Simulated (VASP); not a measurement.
# Si63C67 (a cell with a defect) in VASP: single point with LDA

Aim: the single point of Si63C67 (a cell with a defect) with LDA.

Program: VASP 6.6.1. These are calculated values, not measurements. Logs are shortened: lines on timing, memory, paths and dates and some standing lists are left out, and cuts for length are marked.

## 1. The cell of the first run

The cell holds a defect, 130 atoms: a = 12.234 Å, b = 12.234 Å, c = 10.012 Å, α = 90.00°, β = 90.00°, γ = 120.00°.

## 2. Single point, LDA

File INCAR:

```
ALGO     = Normal         # electronic algorithm
EDIFF    = 1E-6           # SCF threshold, eV
ENCUT    = 520            # plane-wave cutoff, eV
GGA      = CA             # functional
ISIF     = 2              # what is computed and relaxed
ISMEAR   = 0              # smearing method
LASPH    = True           # aspherical terms in the spheres
LCHARG   = False          # write CHGCAR
LREAL    = Auto         
LWAVE    = False          # write WAVECAR
NBANDS   = 331            # bands
NELM     = 100            # most SCF steps
PREC     = Accurate       # precision mode
SIGMA    = 0.01           # smearing width, eV
```

File KPOINTS:

```
k-points
0
Gamma
  1 1 1
```

File POSCAR:

```
Si63C67
1.0
   12.2338959124      0.0000000000      0.0000000000
   -6.1169479562     10.5948646474      0.0000000000
    0.0000000000      0.0000000000     10.0123189610
Si C
63 67
Direct
   -0.0035632205     -0.0071264409      0.9904147893
    0.0018922131      0.2533672991      0.9943717097
    0.0006083906      0.5006068943      0.9993090194
   -0.0005360785      0.7476533441      0.9992630056
    0.2490120792      0.0004251737      0.9985225070
    0.2514750860      0.2533672991      0.9943717097
[... 122 lines left out ...]
    0.0402663770      0.0805327541      0.2372958765
    0.0753099410      0.1506198821      0.3419863660
```

Potentials or basis: VASP PAW LDA potentials, release 64 (Si, C).

Started as:

```console
$ cat potpaw_LDA.64/Si/POTCAR potpaw_LDA.64/C/POTCAR > POTCAR
$ mpirun -np 1 vasp_gam > vasp.out
```

OUTCAR:

```text
EDIFF = 1E-6
   ENCUT = 520
   GGA = CA
   ISIF = 2
   ISMEAR = 0
   LASPH = True
   LREAL = Auto
   NELM = 100
   PREC = Accurate

 ion  position               nearest neighbor table
   1  0.996  0.993  0.990-  64 1.85 128 1.85 116 1.85 113 1.89  63 2.98  51 2.98  48 3.01  16 3.02
                             4 3.02  13 3.05   5 3.05
   2  0.002  0.253  0.994-  65 1.86 114 1.86 125 1.87 113 1.88  49 3.01  48 3.02  60 3.02   3 3.03
                            28 3.05   7 3.05   6 3.05  14 3.05  13 3.08  17 3.12
   3  0.001  0.501  0.999- 114 1.86 115 1.87 126 1.87  66 1.89   4 3.03   2 3.03  49 3.05  17 3.05
                            18 3.05   7 3.05  14 3.06  61 3.06  15 3.06   8 3.06  50 3.07  29 3.07
   4  0.999  0.748  0.999- 115 1.87 116 1.87 127 1.87  67 1.89  19 3.02   1 3.02   3 3.03   8 3.05
                            15 3.05  51 3.06  62 3.06  50 3.06  18 3.07   5 3.07  16 3.07  30 3.07
   5  0.249  0.000  0.999- 116 1.87 117 1.87 120 1.88  68 1.89  52 3.04   1 3.05  51 3.05   8 3.05
                            23 3.06  10 3.06  55 3.07   4 3.07   9 3.07  20 3.07   6 3.08  19 3.08
   6  0.251  0.253  0.994-  69 1.86 118 1.86 117 1.87 113 1.88  53 3.01  48 3.02  52 3.02  11 3.03
                            20 3.05   7 3.05   2 3.05  10 3.05   5 3.08  21 3.12
   7  0.251  0.503  0.999- 119 1.87 118 1.87 114 1.87  70 1.89  12 3.05   8 3.05  53 3.05  49 3.05
                            21 3.05  17 3.05   6 3.05   2 3.05  11 3.05   3 3.05  54 3.06  22 3.08
   8  0.251  0.752  0.999- 119 1.87 115 1.87 120 1.87  71 1.89   7 3.05   4 3.05   5 3.05   9 3.06
                            22 3.06  55 3.06  50 3.06  54 3.06  12 3.06   3 3.06  18 3.07  23 3.07
   9  0.501  0.001  0.999- 121 1.87 120 1.87 124 1.87  72 1.89  10 3.06  14 3.06  56 3.06   8 3.06
                            12 3.06  55 3.06  59 3.06  23 3.07  27 3.07  24 3.07   5 3.07  13 3.07
  10  0.500  0.251  0.000- 117 1.87 122 1.87 121 1.88  73 1.89  52 3.04  15 3.05  25 3.05   6 3.05
                            24 3.06   9 3.06  11 3.06   5 3.06  57 3.07  56 3.07  14 3.07  20 3.10
  11  0.500  0.501  0.999- 118 1.86 123 1.87 122 1.87  74 1.89  16 3.03   6 3.03  53 3.05  21 3.05
                            26 3.05   7 3.05  10 3.06  57 3.06  15 3.06  12 3.06  58 3.07  25 3.07
  12  0.501  0.752  0.999- 119 1.87 123 1.87 124 1.87  75 1.89   7 3.05  16 3.05  13 3.05   9 3.06
                            22 3.06  59 3.06  58 3.06  54 3.06   8 3.06  11 3.06  26 3.07  27 3.07
  13  0.751  0.000  0.999- 128 1.87 125 1.87 124 1.88  76 1.89  60 3.04   1 3.05  63 3.05  12 3.05
                            27 3.06  14 3.06  59 3.07  16 3.07   9 3.07  28 3.07   2 3.08  31 3.08
  14  0.751  0.251  0.000- 125 1.87 126 1.87 121 1.88  77 1.89  60 3.04  15 3.05  29 3.05   2 3.05
                            24 3.06   9 3.06   3 3.06  13 3.06  61 3.07  56 3.07  10 3.07  28 3.10
  15  0.749  0.499  1.000- 122 1.87 126 1.87 127 1.87  78 1.89  30 3.05  14 3.05  10 3.05  16 3.05
                             4 3.05  57 3.06  61 3.06  11 3.06   3 3.06  62 3.07  25 3.07  29 3.07
  16  0.748  0.748  0.999- 123 1.87 128 1.87 127 1.87  79 1.89  31 3.02   1 3.02  11 3.03  12 3.05
                            15 3.05  63 3.06  62 3.06  58 3.06  26 3.07  13 3.07   4 3.07  30 3.07
  17  0.088  0.423  0.249-  65 1.84  66 1.85  70 1.86  82 1.88  18 2.98  21 3.03  34 3.03  22 3.04
                             3 3.05   7 3.05  28 3.05  29 3.06  45 3.08   2 3.12  33 3.14
  18  0.084  0.665  0.249-  67 1.84  66 1.85  83 1.87  71 1.88  19 2.97  17 2.98  34 3.04  22 3.04
                            29 3.05   3 3.05  46 3.06  35 3.07   4 3.07   8 3.07  30 3.07  23 3.09
  19  0.081  0.906  0.250-  67 1.84  64 1.85  68 1.87  84 1.88 129 2.42  18 2.97  35 3.01  23 3.01
                            30 3.02   4 3.02  47 3.06   5 3.08  20 3.10  31 3.13
  20  0.325  0.169  0.249-  68 1.88  85 1.88  73 1.91  69 1.95   6 3.05  21 3.05  37 3.07   5 3.07
                            25 3.09  32 3.10  19 3.10  23 3.10  10 3.10  36 3.11
  21  0.336  0.423  0.249-  69 1.84  74 1.85  70 1.86  86 1.88  26 2.98  17 3.03  38 3.03  22 3.04
                            11 3.05   7 3.05  20 3.05  25 3.06  37 3.08   6 3.12  33 3.14
  22  0.336  0.672  0.249-  70 1.85  75 1.87  71 1.87  87 1.87  21 3.04  17 3.04  26 3.04  18 3.04
                            39 3.04  27 3.05  23 3.05  12 3.06   8 3.06  38 3.07  34 3.07   7 3.08
  23  0.334  0.920  0.249-  71 1.87  88 1.87  72 1.88  68 1.89  19 3.01  22 3.05  36 3.05  24 3.05
                             5 3.06  35 3.06   9 3.07  39 3.07   8 3.07  18 3.09  27 3.09  20 3.10
  24  0.584  0.168  0.249-  72 1.87  89 1.87  77 1.90  73 1.90  29 3.05  25 3.05  27 3.05  23 3.05
                            14 3.06  10 3.06  40 3.06  36 3.06  41 3.06   9 3.07
  25  0.582  0.416  0.250-  74 1.87  73 1.87  78 1.87  90 1.87  30 3.04  24 3.05  26 3.05  10 3.05
                            37 3.06  21 3.06  41 3.06  42 3.06  11 3.07  15 3.07  20 3.09  29 3.09
  26  0.581  0.665  0.249-  79 1.84  74 1.85  91 1.87  75 1.88  31 2.97  21 2.98  38 3.04  22 3.04
                            25 3.05  11 3.05  42 3.06  43 3.07  16 3.07  12 3.07  30 3.07  27 3.09
  27  0.586  0.920  0.249-  75 1.87  92 1.87  72 1.88  76 1.89  31 3.01  22 3.05  40 3.05  24 3.05
                            13 3.06  43 3.06   9 3.07  39 3.07  12 3.07  26 3.09  23 3.09  28 3.10
  28  0.844  0.169  0.249-  76 1.88  93 1.88  77 1.91  65 1.95   2 3.05  17 3.05  45 3.07  13 3.07
                            29 3.09  44 3.10  31 3.10  27 3.10  14 3.10  40 3.11
  29  0.834  0.416  0.250-  66 1.87  77 1.87  78 1.87  94 1.87  30 3.04  24 3.05  18 3.05  14 3.05
                            45 3.06  17 3.06  41 3.06  46 3.06   3 3.07  15 3.07  28 3.09  25 3.09
  30  0.831  0.663  0.250-  78 1.87  79 1.87  67 1.87  95 1.87  31 3.02  19 3.02  29 3.04  25 3.04
                            15 3.05  42 3.05  46 3.05   4 3.07  16 3.07  18 3.07  26 3.07  47 3.08
  31  0.825  0.906  0.250-  79 1.84  64 1.85  76 1.87  96 1.88 129 2.42  26 2.97  43 3.01  27 3.01
                            30 3.02  16 3.02  47 3.06  13 3.08  28 3.10  19 3.13
  32  0.168  0.080  0.510-  97 1.85  81 1.85  85 1.87  84 1.88 130 2.42  51 2.98  52 2.99  36 3.01
                            35 3.02  48 3.02  47 3.07  37 3.07  20 3.10  44 3.14
  33  0.170  0.340  0.510-  81 1.84  98 1.86  82 1.87  86 1.87  49 2.98  53 2.98  34 3.02  38 3.02
[... 353 lines left out ...]
   PREC   = accura    normal or accurate (medium, high low for compatibility)
   ISTART =      0    job   : 0-new  1-cont  2-samecut
   ICHARG =      2    charge: 1-file 2-atom 10-const
   ISPIN  =      1    spin polarized calculation?
   LNONCOLLINEAR =      F non collinear calculations
   LSORBIT =      F    spin-orbit coupling
   LASPH  =      T    aspherical Exc in radial PAW
   ENCUT  =  520.0 eV  38.22 Ry    6.18 a.u.  22.75 22.75 18.62*2*pi/ulx,y,z
   NELM   =    100;   NELMIN=  2; NELMDL= -5     # of ELM steps
   EDIFF  = 0.1E-05   stopping-criterion for ELM
   LREAL  =      T    real-space projection
   EDIFFG = 0.1E-04   stopping-criterion for IOM
   NSW    =      0    number of steps for IOM
   IBRION =     -1    ionic relax: 0-MD 1-quasi-New 2-CG
   NFREE  =      0    steps in history (QN), initial steepest desc. (CG)
   ISIF   =      2    stress and relaxation
   ISYM   =      2    0-nonsym 1-usesym 2-fastsym
   POTIM  = 0.5000    time-step for ionic-motion
   TEBEG  =    0.0;   TEEND  =   0.0 temperature during run
   PSTRESS=    0.0 pullay stress
   NELECT =     520.0000    total number of electrons
   NUPDOWN=      -1.0000    fix difference up-down
   EMIN   =  10.00;   EMAX   =-10.00  energy-range for DOS
   EFERMI =   0.00;   METHOD = LEGACY
   ISMEAR =     0;   SIGMA  =   0.01  broadening in eV -4-tet -1-fermi 0-gaus
   EFERMI_NEDOS =   21; number of points for ismear=-14 and -15
   IALGO  =     38    algorithm
   IMIX   =      4    mixing-type and parameters
     AMIX     =   0.40;   BMIX     =  1.00
     AMIX_MAG =   1.60;   BMIX_MAG =  1.00
  volume/ion in A,a.u.               =       9.98        67.37
  Fermi-wavevector in a.u.,A,eV,Ry     =   1.206918  2.280744 19.818931  1.456650
  Thomas-Fermi vector in A             =   2.342571
   LORBIT       =      0    0 simple, 1 ext, 2 COOP (PROOUT), +10 PAW based schemes
   GGA     = CA    functional components
   LHFCALC =     F    Hartree Fock is set to
   AEXX    =    0.0000 exact exchange contribution
   IVDW    =     0    specifies the selected vdW correction
   LEPSILON=     F    determine dielectric tensor
   LRPA    =     F    only Hartree local field effects (RPA)
 non-spin polarized calculation
 Gauss-broadening in eV      SIGMA  =   0.01
  energy-cutoff  :      520.00
  volume of cell :     1297.76
 maximum number of plane-waves:     17461
 NGX is ok and might be reduce to    90
   NGX = 45   NGY = 45   NGZ = 37

 number of electron     520.0000005 magnetization

 Free energy of the ion-electron system (eV)
  ---------------------------------------------------
  ext. energy  EPLUGINS =         0.00000000
  ---------------------------------------------------
  free energy    TOTEN  =     -1077.97141222 eV

  energy without entropy =    -1077.97141222  energy(sigma->0) =    -1077.97141222

 E-fermi :   8.7409     XC(G=0): -11.6712

 val. band max:        8.6149570806   @ k =   0.0000   0.0000   0.0000
 cond. band min:      10.5499393523   @ k =   0.0000   0.0000   0.0000
 fundamental gap:      1.9349822717
 Fermi energy:         8.7408799427

 k-point     1 :       0.0000    0.0000    0.0000
  band No.  band energies     occupation
      1     -10.0380      2.00000
      2      -7.1333      2.00000
      3      -6.4912      2.00000
      4      -6.4024      2.00000
      5      -6.1214      2.00000
      6      -6.0875      2.00000
[... 264 lines left out ...]
    271      11.9946      0.00000
    272      12.0222      0.00000
 [bands above 272 left out]

------------------------ aborting loop because EDIFF is reached ----------------------------------------

  FORCE on cell =-STRESS in cart. coord.  units (eV):
  Direction    XX          YY          ZZ          XY          YZ          ZX
  --------------------------------------------------------------------------------------
  -------------------------------------------------------------------------------------
  Total        3.2361642     34.2502080     25.4756930      0.0000000      0.7668310      0.0000000
  in kB        3.9952712     42.2842786     31.4515257      0.0000000      0.9467065      0.0000000
  external PRESSURE =      25.9103585 kB  Pullay stress =       0.0000000 kB

 VOLUME and BASIS-vectors are now :
 -----------------------------------------------------------------------------
  energy-cutoff  :      520.00
  volume of cell :     1297.76
      direct lattice vectors                 reciprocal lattice vectors
    12.233895912  0.000000000  0.000000000     0.081740110  0.047192675  0.000000000
    -6.116947956 10.594864647  0.000000000     0.000000000  0.094385349  0.000000000
     0.000000000  0.000000000 10.012318961     0.000000000  0.000000000  0.099876962

 POSITION                                       TOTAL-FORCE (eV/Angst)
 -----------------------------------------------------------------------------------
      6.11695     10.51936      9.91635         0.000000     -0.001027     -0.003600
     -1.52669      2.68439      9.95597        -0.004489      0.001042     -0.005018
     -3.05474      5.30386     10.00540        -0.000536     -0.000682      0.000261
      7.65398      7.92129     10.00494        -0.000144      0.004132     -0.001546
      3.04379      0.00450      9.99753         0.001125     -0.000011     -0.002606
      1.52669      2.68439      9.95597         0.004489      0.001042     -0.005018
[... 122 lines left out ...]
     -0.00000      0.85323      2.37588        -0.000000     -0.076743     -0.027187
     -0.00000      1.59580      3.42408        -0.000000     -0.005765      0.080901
 -----------------------------------------------------------------------------------
    total drift:                                0.000002     -0.100687      0.134732

  FREE ENERGIE OF THE ION-ELECTRON SYSTEM (eV)
  ---------------------------------------------------
  free  energy   TOTEN  =     -1077.9714122158 eV

  energy  without entropy=    -1077.9714122158  energy(sigma->0) =    -1077.97141222
```

Run time: 19 min. Hardware: 1 thread of Intel Xeon 8259CL, shared host; peak memory 0.92 GiB.

What came out:

| Quantity | Value |
| --- | --- |
| Free energy | -1077.9714 eV |
| Pressure | 2.6 GPa |
| Largest force | 0.115 eV/Å |
| Band gap on the k mesh | 1.93 eV |

Forces on the atoms (eV/Å):
```
Si   0.000 -0.001 -0.004
Si  -0.004  0.001 -0.005
Si  -0.001 -0.001  0.000
Si   0.000  0.004 -0.002
Si   0.001  0.000 -0.003
Si   0.004  0.001 -0.005
Si   0.000 -0.002 -0.004
Si   0.000 -0.002 -0.003
Si   0.000 -0.002 -0.002
Si   0.001  0.000 -0.004
Si   0.001 -0.001  0.000
Si   0.000 -0.002 -0.003
Si  -0.001  0.000 -0.003
Si  -0.001  0.000 -0.004
Si   0.000  0.003 -0.001
Si   0.000  0.004 -0.002
Si  -0.003  0.003  0.002
Si  -0.003  0.004  0.001
Si   0.002  0.000 -0.001
Si  -0.001  0.000 -0.001
Si   0.003  0.003  0.002
Si   0.000  0.001  0.002
Si   0.000  0.001  0.002
Si   0.000  0.000  0.001
Si   0.004  0.004  0.000
Si   0.003  0.004  0.001
Si   0.000  0.001  0.002
Si   0.001  0.000 -0.001
Si  -0.004  0.004  0.000
Si   0.000  0.003  0.001
Si  -0.002  0.000 -0.001
Si   0.000  0.001 -0.002
Si   0.000 -0.001  0.000
Si   0.000 -0.001 -0.002
Si   0.001  0.001 -0.002
Si   0.001  0.000 -0.004
Si   0.005 -0.002 -0.003
Si   0.000 -0.001 -0.002
Si   0.000 -0.002 -0.003
Si  -0.001  0.000 -0.004
Si   0.000  0.000 -0.002
Si   0.001  0.001  0.000
Si  -0.001  0.001 -0.002
Si   0.000  0.001 -0.002
Si  -0.005 -0.002 -0.003
Si  -0.001  0.001  0.000
Si   0.000  0.003 -0.002
Si   0.000  0.000 -0.006
Si  -0.001  0.000  0.000
Si   0.000  0.001  0.002
Si   0.001  0.002  0.001
Si  -0.002 -0.001 -0.001
Si   0.001  0.000  0.000
Si   0.000 -0.002  0.001
Si  -0.001 -0.001  0.002
Si   0.000 -0.001  0.001
Si   0.001  0.000  0.002
Si   0.000  0.001  0.002
Si   0.001 -0.001  0.002
Si   0.002 -0.001 -0.001
Si  -0.001  0.000  0.002
Si   0.000  0.001  0.002
Si  -0.001  0.002  0.001
C    0.000 -0.020 -0.005
C   -0.027  0.004 -0.006
C   -0.001  0.002 -0.002
C    0.002 -0.004 -0.001
C    0.004  0.000 -0.001
C    0.027  0.004 -0.006
C    0.000  0.002  0.003
C    0.000 -0.005  0.002
C    0.000 -0.006  0.004
C    0.004  0.001 -0.002
C    0.001  0.002 -0.002
C    0.000 -0.005  0.002
C   -0.004  0.000 -0.001
C   -0.004  0.001 -0.002
C    0.000  0.004 -0.001
C   -0.002 -0.004 -0.001
C    0.000  0.092 -0.068
C    0.000  0.008  0.028
C   -0.003 -0.010 -0.005
C    0.003  0.005  0.001
C    0.000  0.005  0.001
C    0.003 -0.002  0.000
C    0.003 -0.010 -0.005
C    0.000 -0.008  0.001
C    0.003 -0.007  0.004
C    0.000  0.000  0.005
C   -0.001  0.000  0.004
C   -0.003  0.005  0.001
C   -0.003 -0.007  0.004
C   -0.003 -0.002  0.000
C    0.001  0.000  0.004
C    0.000  0.004  0.006
C    0.000  0.005  0.001
C   -0.005  0.003  0.005
C    0.000 -0.003  0.002
C   -0.003 -0.006  0.001
C   -0.001  0.002  0.003
C   -0.002 -0.001  0.005
C    0.003 -0.001 -0.004
C    0.003 -0.006  0.001
C    0.000 -0.009  0.000
C    0.002 -0.001  0.005
C    0.000  0.001 -0.003
C    0.000  0.002 -0.003
C    0.001  0.002  0.003
C    0.005  0.003  0.005
C   -0.003 -0.001 -0.004
C    0.000  0.002 -0.003
C    0.000  0.002 -0.006
C    0.000  0.008  0.005
C    0.000 -0.003  0.002
C    0.000  0.001  0.000
C   -0.003  0.004  0.001
C   -0.002  0.002 -0.002
C    0.000 -0.003  0.002
C    0.000 -0.009  0.001
C    0.002 -0.004  0.003
C    0.000 -0.001  0.006
C   -0.004  0.003  0.006
C    0.000  0.001  0.000
C   -0.002 -0.004  0.003
C    0.002  0.002 -0.002
C    0.004  0.003  0.006
C    0.000  0.002  0.003
C    0.003  0.004  0.001
C    0.000 -0.077 -0.027
C    0.000 -0.006  0.081
```

Caveat: the k points lie up to 0.63 Å⁻¹ apart.
